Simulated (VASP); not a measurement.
# MgSe (f.blda) (F-43m) in VASP: notebook

Runs on MgSe (f.blda). Level: LDA. Tasks: single point.

Program: VASP 6.6.1. These are calculated values, not measurements. Logs are shortened: lines on timing, memory, paths and dates and some standing lists are left out, and cuts for length are marked.

### Step 1. The cell of the first run

Symmetry: F-43m, No. 216, cubic system. Conventional cell: a = 5.871 Å, b = 5.871 Å, c = 5.871 Å, α = 90.00°, β = 90.00°, γ = 90.00°. Mg (site symmetry -43m) has 4 Se at 2.54 Å within 3.4 Å. Se (site symmetry -43m) has 4 Mg at 2.54 Å within 3.4 Å.

### Step 2. Single point, LDA

INCAR

```
SYSTEM = MgSe
  PREC = Accurate
  ENCUT = 600
  EDIFF = 1E-6
  ISMEAR = 0
  SIGMA = 0.02
  LREAL = .False.
  LASPH = .True.
  NELM = 120
  ALGO = Normal
  ISIF = 2
  LWAVE = .False.
  LCHARG = .False.
  GGA = CA
  NBANDS = 11
  GGA_COMPAT = .False.
```

KPOINTS

```
regular mesh
0
Gamma
  8 8 8
  0 0 0
```

POSCAR

```
MgSe
1.0
    0.0000000000      2.9356323742      2.9356323742
    2.9356323742      0.0000000000      2.9356323742
    2.9356323742      2.9356323742      0.0000000000
Mg Se
1 1
Direct
    0.0000000000      0.0000000000      0.0000000000
    0.2500000000      0.2500000000      0.2500000000
```

Potentials or basis: VASP PAW LDA potentials, release 64 (Mg, Se).

Command:

```bash
> cat potpaw_LDA.64/Mg/POTCAR potpaw_LDA.64/Se/POTCAR > POTCAR
> mpirun -np 1 vasp_std > vasp.out
```

OUTCAR:

```text
SYSTEM = MgSe
   PREC = Accurate
   ENCUT = 600
   EDIFF = 1E-6
   ISMEAR = 0
   LREAL = .False.
   LASPH = .True.
   NELM = 120
   ISIF = 2
   GGA = CA

 ion  position               nearest neighbor table
   1  0.000  0.000  0.000-   2 2.54   2 2.54   2 2.54   2 2.54
   2  0.250  0.250  0.250-   1 2.54   1 2.54   1 2.54   1 2.54

  LATTYP: Found a face centered cubic cell.
 ALAT       =     5.8712647484

  Lattice vectors:

 A1 = (   0.0000000000,   2.9356323742,   2.9356323742)
 A2 = (   2.9356323742,   0.0000000000,   2.9356323742)
 A3 = (   2.9356323742,   2.9356323742,   0.0000000000)

Analysis of symmetry for initial positions (statically):
=====================================================================
 Subroutine PRICEL returns:
 Original cell was already a primitive cell.

 Routine SETGRP: Setting up the symmetry group for a
 face centered cubic supercell.

 Subroutine GETGRP returns: Found 24 space group operations
 (whereof 24 operations were pure point group operations)
 out of a pool of 48 trial point group operations.

The static configuration has the point symmetry T_d .

Analysis of symmetry for dynamics (positions and initial velocities):
=====================================================================
 Subroutine PRICEL returns:
 Original cell was already a primitive cell.

 Routine SETGRP: Setting up the symmetry group for a
 face centered cubic supercell.

 Subroutine GETGRP returns: Found 24 space group operations
 (whereof 24 operations were pure point group operations)
 out of a pool of 48 trial point group operations.

The dynamic configuration has the point symmetry T_d .

 Subroutine INISYM returns: Found 24 space group operations
 (whereof 24 operations are pure point group operations),
 and found     1 'primitive' translations

----------------------------------------------------------------------------------------

                                     Primitive cell

  volume of cell :      50.5982

  direct lattice vectors                    reciprocal lattice vectors
     0.000000000  2.935632374  2.935632374    -0.170321054  0.170321054  0.170321054
     2.935632374  0.000000000  2.935632374     0.170321054 -0.170321054  0.170321054
     2.935632374  2.935632374  0.000000000     0.170321054  0.170321054 -0.170321054

  length of vectors
     4.151611118  4.151611118  4.151611118     0.295004719  0.295004719  0.295004719

  position of ions in fractional coordinates (direct lattice)
     0.000000000  0.000000000  0.000000000
     0.250000000  0.250000000  0.250000000

  ion indices of the primitive-cell ions
   primitive index   ion index
                 1           1
                 2           2

----------------------------------------------------------------------------------------

 KPOINTS: regular mesh

Automatic generation of k-mesh.
 Grid dimensions read from file:
 generate k-points for:    8    8    8

 Generating k-lattice:

  Cartesian coordinates                     Fractional coordinates (reciprocal lattice)
    -0.021290132  0.021290132  0.021290132     0.125000000  0.000000000  0.000000000
     0.021290132 -0.021290132  0.021290132     0.000000000  0.125000000  0.000000000
     0.021290132  0.021290132 -0.021290132     0.000000000  0.000000000  0.125000000

  Length of vectors
     0.036875590  0.036875590  0.036875590

  Shift w.r.t. Gamma in fractional coordinates (k-lattice)
     0.000000000  0.000000000  0.000000000

 Subroutine IBZKPT returns following result:
 ===========================================

 Found     29 irreducible k-points:

 Following reciprocal coordinates:
            Coordinates               Weight
  0.000000  0.000000  0.000000      1.000000
  0.125000  0.000000  0.000000      8.000000
  0.250000  0.000000  0.000000      8.000000
  0.375000  0.000000  0.000000      8.000000
  0.500000  0.000000  0.000000      4.000000
  0.125000  0.125000  0.000000      6.000000
[... 16 lines left out ...]
  0.500000  0.250000  0.125000     48.000000
 -0.375000  0.250000  0.125000     24.000000
 [... further k-points ...]
   k-points           NKPTS =     29   k-points in BZ     NKDIM =     29   number of bands    NBANDS=     11
   number of dos      NEDOS =    301   number of ions     NIONS =      2
   total plane-waves  NPLWV =  46656
   dimension x,y,z NGX =    36 NGY =   36 NGZ =   36
   dimension x,y,z NGXF=    72 NGYF=   72 NGZF=   72
   ions per type =               1   1
   NGX,Y,Z   is equivalent  to a cutoff of  14.42, 14.42, 14.42 a.u.
   NGXF,Y,Z  is equivalent  to a cutoff of  28.83, 28.83, 28.83 a.u.
 SYSTEM =  MgSe
   PREC   = accura    normal or accurate (medium, high low for compatibility)
   ISTART =      0    job   : 0-new  1-cont  2-samecut
   ICHARG =      2    charge: 1-file 2-atom 10-const
   ISPIN  =      1    spin polarized calculation?
   LNONCOLLINEAR =      F non collinear calculations
   LSORBIT =      F    spin-orbit coupling
   LASPH  =      T    aspherical Exc in radial PAW
   ENCUT  =  600.0 eV  44.10 Ry    6.64 a.u.   8.29  8.29  8.29*2*pi/ulx,y,z
   NELM   =    120;   NELMIN=  2; NELMDL= -5     # of ELM steps
   EDIFF  = 0.1E-05   stopping-criterion for ELM
   LREAL  =      F    real-space projection
   EDIFFG = 0.1E-04   stopping-criterion for IOM
   NSW    =      0    number of steps for IOM
   IBRION =     -1    ionic relax: 0-MD 1-quasi-New 2-CG
   NFREE  =      0    steps in history (QN), initial steepest desc. (CG)
   ISIF   =      2    stress and relaxation
   ISYM   =      2    0-nonsym 1-usesym 2-fastsym
   POTIM  = 0.5000    time-step for ionic-motion
   TEBEG  =    0.0;   TEEND  =   0.0 temperature during run
   PSTRESS=    0.0 pullay stress
   NELECT =       8.0000    total number of electrons
   NUPDOWN=      -1.0000    fix difference up-down
   EMIN   =  10.00;   EMAX   =-10.00  energy-range for DOS
   EFERMI =   0.00;   METHOD = LEGACY
   ISMEAR =     0;   SIGMA  =   0.02  broadening in eV -4-tet -1-fermi 0-gaus
   EFERMI_NEDOS =   21; number of points for ismear=-14 and -15
   IALGO  =     38    algorithm
   IMIX   =      4    mixing-type and parameters
     AMIX     =   0.40;   BMIX     =  1.00
     AMIX_MAG =   1.60;   BMIX_MAG =  1.00
  volume/ion in A,a.u.               =      25.30       170.73
  Fermi-wavevector in a.u.,A,eV,Ry     =   0.885238  1.672856 10.662145  0.783646
  Thomas-Fermi vector in A             =   2.006244
   LORBIT       =      0    0 simple, 1 ext, 2 COOP (PROOUT), +10 PAW based schemes
   GGA     = CA    functional components
   LHFCALC =     F    Hartree Fock is set to
   AEXX    =    0.0000 exact exchange contribution
   IVDW    =     0    specifies the selected vdW correction
   LEPSILON=     F    determine dielectric tensor
   LRPA    =     F    only Hartree local field effects (RPA)
 non-spin polarized calculation
 Gauss-broadening in eV      SIGMA  =   0.02
  energy-cutoff  :      600.00
  volume of cell :       50.60
 maximum number of plane-waves:      1708
 NGX is ok and might be reduce to    36
   NGX = 17   NGY = 17   NGZ = 17

 number of electron       8.0000000 magnetization

 Free energy of the ion-electron system (eV)
  ---------------------------------------------------
  ext. energy  EPLUGINS =         0.00000000
  ---------------------------------------------------
  free energy    TOTEN  =        -8.47060459 eV

  energy without entropy =       -8.47060459  energy(sigma->0) =       -8.47060459

 E-fermi :   0.9406     XC(G=0):  -8.6607

 val. band max:        0.8050454197   @ k =   0.0000   0.0000   0.0000
 cond. band min:       3.3714989903   @ k =   0.0000   0.0000   0.0000
 fundamental gap:      2.5664535706
 Fermi energy:         0.9406265354

 k-point     1 :       0.0000    0.0000    0.0000
  band No.  band energies     occupation
      1     -10.9633      2.00000
      2       0.8050      2.00000
      3       0.8050      2.00000
      4       0.8050      2.00000
      5       3.3715      0.00000
      6       7.8858      0.00000
      7       7.8858      0.00000
      8       7.8858      0.00000
      9      11.1393      0.00000
     10      11.1393      0.00000
     11      12.4393      0.00000

 k-point     2 :       0.1250    0.0000    0.0000
  band No.  band energies     occupation
      1     -10.8840      2.00000
      2      -0.0242      2.00000
      3       0.7410      2.00000
      4       0.7410      2.00000
      5       4.1482      0.00000
      6       7.7198      0.00000
      7       8.0667      0.00000
      8       8.0667      0.00000
      9      10.5564      0.00000
     10      10.5564      0.00000
     11      12.4072      0.00000

 k-point     3 :       0.2500    0.0000    0.0000
  band No.  band energies     occupation
      1     -10.6795      2.00000
      2      -1.2916      2.00000
      3       0.5981      2.00000
      4       0.5981      2.00000
      5       4.9402      0.00000
      6       7.9679      0.00000
      7       8.1418      0.00000
      8       8.1418      0.00000
      9      10.5352      0.00000
     10      10.5352      0.00000
     11      11.5970      0.00000

 k-point     4 :       0.3750    0.0000    0.0000
  band No.  band energies     occupation
      1     -10.4527      2.00000
      2      -2.2425      2.00000
      3       0.4690      2.00000
      4       0.4691      2.00000
      5       5.0072      0.00000
      6       7.8263      0.00000
      7       7.8263      0.00000
      8       8.7170      0.00000
      9      11.6521      0.00000
     10      11.8229      0.00000
     11      11.8229      0.00000
[... 239 lines left out ...]
 k-point    22 :       0.3750    0.2500    0.1250
  band No.  band energies     occupation
      1     -10.5214      2.00000
      2      -1.5148      2.00000
      3      -0.1718      2.00000
      4       0.3584      2.00000
      5       5.8689      0.00000
      6       6.8583      0.00000
      7       7.6775      0.00000
      8       9.2216      0.00000
      9       9.8835      0.00000
     10      12.4815      0.00000
     11      14.1115      0.00000

 k-point    23 :       0.5000    0.2500    0.1250
  band No.  band energies     occupation
      1     -10.3333      2.00000
      2      -2.0288      2.00000
      3      -0.5626      2.00000
      4       0.1568      2.00000
      5       6.1073      0.00000
      6       6.8011      0.00000
      7       8.0289      0.00000
      8       9.1688      0.00000
      9      10.9610      0.00000
     10      13.0587      0.00000
     11      14.0314      0.00000

 k-point    24 :      -0.3750    0.2500    0.1250
  band No.  band energies     occupation
      1     -10.2502      2.00000
      2      -2.2470      2.00000
      3      -0.6797      2.00000
      4       0.0509      2.00000
      5       6.1639      0.00000
      6       6.5451      0.00000
      7       8.9198      0.00000
      8       9.1422      0.00000
      9      11.0852      0.00000
     10      12.7324      0.00000
     11      14.3328      0.00000

 [... further k-points ...]

------------------------ aborting loop because EDIFF is reached ----------------------------------------

  FORCE on cell =-STRESS in cart. coord.  units (eV):
  Direction    XX          YY          ZZ          XY          YZ          ZX
  --------------------------------------------------------------------------------------
  -------------------------------------------------------------------------------------
  Total       -0.0487742     -0.0487742     -0.0487742      0.0000000      0.0000000      0.0000000
  in kB       -1.5444216     -1.5444216     -1.5444216      0.0000000      0.0000000      0.0000000
  external PRESSURE =      -1.5444216 kB  Pullay stress =       0.0000000 kB

 VOLUME and BASIS-vectors are now :
 -----------------------------------------------------------------------------
  energy-cutoff  :      600.00
  volume of cell :       50.60
      direct lattice vectors                 reciprocal lattice vectors
     0.000000000  2.935632374  2.935632374    -0.170321054  0.170321054  0.170321054
     2.935632374  0.000000000  2.935632374     0.170321054 -0.170321054  0.170321054
     2.935632374  2.935632374  0.000000000     0.170321054  0.170321054 -0.170321054

 POSITION                                       TOTAL-FORCE (eV/Angst)
 -----------------------------------------------------------------------------------
      0.00000      0.00000      0.00000        -0.000000     -0.000000     -0.000000
      1.46782      1.46782      1.46782         0.000000      0.000000      0.000000
 -----------------------------------------------------------------------------------
    total drift:                                0.000000      0.000000      0.000000

  FREE ENERGIE OF THE ION-ELECTRON SYSTEM (eV)
  ---------------------------------------------------
  free  energy   TOTEN  =        -8.4706045934 eV

  energy  without entropy=       -8.4706045934  energy(sigma->0) =       -8.47060459
```

Wall time 12 s (1 thread of AMD EPYC 9R45 (Zen 5), shared host); peak memory 0.15 GiB.

What came out:

```yaml
Free_energy: -8.4706 eV
Pressure: -0.2 GPa
Band_gap_on_the_k_mesh: 2.57 eV, direct
```

### Step 3. Single point, LDA

INCAR

```
SYSTEM = MgSe
  PREC = Accurate
  ENCUT = 600
  EDIFF = 1E-6
  ISMEAR = 0
  SIGMA = 0.02
  LREAL = .FALSE.
  LASPH = .TRUE.
  NELM = 120
  ALGO = Normal
  ISIF = 2
  LWAVE = .FALSE.
  LCHARG = .TRUE.
  LELF = .TRUE.
  LVHAR = .TRUE.
  NBANDS = 11
  GGA_COMPAT = .FALSE.
```

KPOINTS

```
Automatic mesh
0
G
  8 8 8
  0 0 0
```

POSCAR is that of step 2.

Potentials or basis: VASP PAW LDA potentials, release 64 (Mg, Se).

Command:

```bash
> cat potpaw_LDA.64/Mg/POTCAR potpaw_LDA.64/Se/POTCAR > POTCAR
> mpirun -np 1 vasp_std > vasp.out
```

Run time: 13 s. Hardware: 1 thread of AMD EPYC 9R45 (Zen 5), shared host; peak memory 0.15 GiB.

Results (log left out):

```yaml
Free_energy: -8.4706 eV
Pressure: -0.2 GPa
Band_gap_on_the_k_mesh: 2.57 eV, direct
```

Levels at points of the mesh, in eV from the valence-band top:
```tsv
k point	band 1	band 2	band 3	band 4	band 5	band 6	band 7	band 8	band 9
(0.00, 0.00, 0.00)	-11.77	0.00	0.00	0.00	2.57	7.08	7.08	7.08	10.33
(0.50, 0.00, 0.00)	-11.16	-3.40	-0.39	-0.39	4.15	6.86	6.86	8.13	11.59
(0.50, 0.50, 0.00)	-10.96	-3.10	-1.18	-1.18	3.23	4.78	10.83	11.33	11.33
```
